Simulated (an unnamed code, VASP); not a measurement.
## CaO in VASP and in the unnamed code

```
Ca O
1.0
     0.00000    2.35373    2.35373
     2.35373    0.00000    2.35373
     2.35373    2.35373    0.00000
Ca O
1 1
Cartesian
  0.0000 0.0000 0.0000
  2.3537 2.3537 2.3537
```

Alike in both runs: functional LDA; k mesh 8 × 8 × 8; occupations gaussian, width 0.02 eV; no spin polarisation.

The unnamed code relaxed the structure, and its values are those at the end. VASP's run is a single point on that final structure, the one shown.

|  | VASP | unnamed code |
| --- | --- | --- |
| version | VASP 6.6.1 | unnamed code |
| potentials or method | VASP PAW LDA potentials, release 64 (Ca_sv, O), cutoff 600 eV | scalar-relativistic, plane waves, PAW |
| valence electrons in the cell | 16 | 16 |

|  | VASP | unnamed code | unnamed code less VASP |
| --- | --- | --- | --- |
| gap on the k mesh at the Fermi level (eV) | 3.42 | 3.45 | +0.029 |
| least direct gap on the mesh (eV) | 3.78 | 3.81 | +0.030 |
| pressure (GPa) | 0.9 | 0.0 | -0.89 |

LDA's correlation is that of Perdew and Zunger in VASP and of Perdew and Wang (1992) in the unnamed code.

Cost of the runs:

|  | VASP | unnamed code |
| --- | --- | --- |
| wall time | not given | 0.87 s |
| run on | 1 core | 4 threads |
| processor | Intel Xeon 8259CL | AMD EPYC 7R43 (Zen 3) |
| launch command | `mpirun -np 1 vasp_std > vasp.out` | `dft run input.yaml --threads 4 --pin off --max-ram 10240MiB --backend cpu --events-out ev --progress --plain --runs-dir out` |

Each time is that of a single run on a host shared with other jobs, which can slow it. The unnamed code's time covers its whole relaxation, of 4 steps. The unnamed code was a development build. These times show the scale of the cost.
